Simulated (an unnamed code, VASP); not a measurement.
## Two plane-wave programs on AlIn2Sb3

```
Al In Sb
1.0
     5.64286    0.00000    0.00000
     0.00000    5.64286    0.00000
     0.00000    0.00000    5.72424
Al In Sb
1 2 3
Direct
  0.00000 0.00000 0.50000
  0.00000 0.50000 0.50000
  0.50000 0.00000 0.50000
  0.00000 0.00000 0.00000
  0.50000 0.50000 0.50000
  0.50000 0.50000 0.00000
```

Alike in both runs: task single point; functional PBE; k mesh 4 × 4 × 4; occupations gaussian, width 0.1 eV; no spin polarisation.

|  | VASP | unnamed code |
| --- | --- | --- |
| version | VASP 6.6.1 | unnamed code |
| potentials or method | VASP PAW PBE potentials, release 64 (Al, In_d, Sb) | scalar-relativistic, plane waves, PAW |
| plane-wave cutoff (eV) | 520 | 420 |
| valence electrons in the cell | 44 | 74 |

The unnamed code gave:

- gap on the k mesh at the Fermi level (eV): none
- pressure (GPa): 2.4
- traceless stress, the component that is largest in VASP (GPa): -1.69

Question: What did VASP give for the same quantities?

Answer: gap on the k mesh at the Fermi level (eV): none; pressure (GPa): 2.3; traceless stress, the component that is largest in VASP (GPa): -1.65.

A gap of «none» marks a metal or a gap that the smearing closes. VASP's potentials hold 44 valence electrons a cell and the unnamed code's 74, so a difference there can come from the potentials and not from the codes.

Spin-orbit coupling is off throughout.

Cost of the runs:

- unnamed code: 22 s of wall time on 1 thread of an Intel Xeon at 2.5 GHz (Skylake/Cascade Lake), started by `dft run input.yaml --threads 1 --pin off --max-ram 2560MiB --backend cpu --events-out ev --progress --plain --runs-dir out`.

Each run was timed once on a shared host, so it is rough. A run may also have computed things that aren't shown. The unnamed code was a development build.
